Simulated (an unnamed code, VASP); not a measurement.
# MgIr4C3: VASP beside the unnamed code

```xyz
8
Lattice="5.5139 0.0000 0.0000 0.0000 5.5139 0.0000 0.0000 0.0000 4.2201" Properties=species:S:1:pos:R:3 pbc="T T T"
Mg    2.7570    2.7570    3.2006
Ir    1.3469    1.3469    1.2085
Ir    4.1670    4.1670    1.2085
Ir    4.1670    1.3469    1.2085
Ir    1.3469    4.1670    1.2085
C     0.0000    0.0000    1.8627
C     2.7570    0.0000    0.7460
C     0.0000    2.7570    0.7460
```

Alike in both runs: functional PBE; k mesh 6 × 6 × 8; occupations gaussian, width 0.1 eV; no spin polarisation.

The unnamed code relaxed the structure, and its values are those at the end. VASP's run is a single point on that final structure, the one shown.

|  | VASP | unnamed code |
| --- | --- | --- |
| version | VASP 6.6.1 | unnamed code |
| potentials or method | VASP PAW PBE potentials, release 64 (Mg, Ir, C) | scalar-relativistic, plane waves, PAW |
| plane-wave cutoff (eV) | 520 | 420 |
| valence electrons in the cell | 50 | 90 |

|  | VASP | unnamed code | unnamed code less VASP |
| --- | --- | --- | --- |
| gap on the k mesh at the Fermi level (eV) | none | none | - |
| pressure (GPa) | 1.0 | 0.0 | -1.04 |
| rms of the force components (eV/Å) | 0.071 | 0.000 | -0.0713 |

A gap of «none» marks a metal or a gap that the smearing closes. VASP's potentials hold 50 valence electrons a cell and the unnamed code's 90, so a difference there can come from the potentials and not from the codes.

Neither program's run includes spin-orbit coupling.

How long it took:

|  | VASP | unnamed code |
| --- | --- | --- |
| wall time | not given | 23 s |
| run on | 1 core | 3 threads |
| processor | Intel Xeon 6975P-C (Granite Rapids) | Intel Xeon Platinum 8488C (Sapphire Rapids) |
| launch command | `mpirun -np 1 vasp_std > vasp.out` | `dft run input.yaml --threads 3 --pin off --max-ram 7680MiB --backend cpu --events-out ev --progress --plain --runs-dir out` |

Each time is that of a single run on a shared host, so it is rough. The unnamed code's time covers its whole relaxation, of 3 steps. The unnamed code was a development build.
